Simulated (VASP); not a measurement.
A run of VASP 6.6.1:

Contents of INCAR:

```
ALGO = Normal
EDIFF = 1E-6
ENCUT = 520
GGA = PE
ISIF = 2
ISMEAR = -1
ISPIN = 2
ISYM = 0
LASPH = T
LCHARG = F
LORBIT = 11
LREAL = F
LWAVE = F
MAGMOM = 0.999
NBANDS = 12
NELM = 150
PREC = Accurate
SIGMA = 0.01
```

Contents of KPOINTS:

```
k-points
0
Gamma
  1 1 1
```

Contents of POSCAR:

```
Li
1.0
   14.0000000000      0.0000000000      0.0000000000
    0.0000000000     14.4000000000      0.0000000000
    0.0000000000      0.0000000000     14.8000000000
Li
1
Direct
    0.5000000000      0.5000000000      0.5000000000
```

Potentials or basis: VASP PAW PBE potentials, release 64 (Li_sv).

The run is started by

```bash
$ cat potpaw_PBE.64/Li_sv/POTCAR > POTCAR
$ mpirun -np 1 vasp_gam > vasp.out
```

Hardware: 1 thread of Intel(R) Xeon(R) Platinum 8124M CPU @ 3.00GHz (Skylake/Cascade Lake), with other jobs on the host.

**Question.** How long does it take, and how much memory?

**Answer.** It took 8.1 min on 1 thread of Intel(R) Xeon(R) Platinum 8124M CPU @ 3.00GHz (Skylake/Cascade Lake) (shared host), peak memory 2.8 GiB. Counts: scf iterations 28, k points 1.
